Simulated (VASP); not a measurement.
The system is VO2.

```
V O
1.0
     4.59560    0.00000    0.00000
     0.00000    4.59560    0.00000
     0.00000    0.00000    3.10416
V O
2 4
Direct
  0.50000 0.50000 0.50000
  0.00000 0.00000 0.00000
  0.20036 0.79964 0.50000
  0.79964 0.20036 0.50000
  0.70036 0.70036 0.00000
  0.29964 0.29964 0.00000
```

Base run:

* Program: VASP 6.6.1
* Functional: RPBE
* Potentials or basis: VASP PAW PBE potentials, release 64 (V_sv, O)
* Cutoff: 600 eV
* k mesh: 6 × 6 × 9
* Occupations: fermi-dirac, width 0.05 eV
* Spin: collinear spin, ferromagnetic start
* Starting moments: [2.0, 2.0, 0.0, 0.0, 0.0, 0.0] μB

Its results: band gap on the k mesh zero (filled and empty bands overlap); pressure -13.6 GPa; net moment 2.00 μB per cell; site moments V +1.14; O -0.09 μB; largest force 0.232 eV/Å.

Q: The run is repeated on the same cell with these changes: functional from RPBE to PBE exchange alone. What comes out?

A: Band gap on the k mesh zero (filled and empty bands overlap); pressure 0.0 GPa; net moment 2.00 μB per cell; site moments V +1.18; O -0.12 μB; largest force 0.159 eV/Å.

Caveats: semilocal functionals often make such compounds metallic where correlation or magnetic order opens a gap, which also shifts bond lengths; the stress differs along the axes, from -23 to -9 GPa (at least some runs); the PAW data sets were made with another functional, which shifts forces and pressure a little (at least some runs); the stress differs along the axes, from -8 to 4 GPa (at least some runs).

Cost: of two timed runs behind this (inputs of 6 atoms), the shorter took 6.5 min of wall time and the longer 6.7 min, on one MPI rank of virtual AMD Turin. Among them: RPBE single point, 6.5 min. Launch command: `mpirun -np 1 vasp_std > vasp.out`. The hosts were shared, so the times are rough.
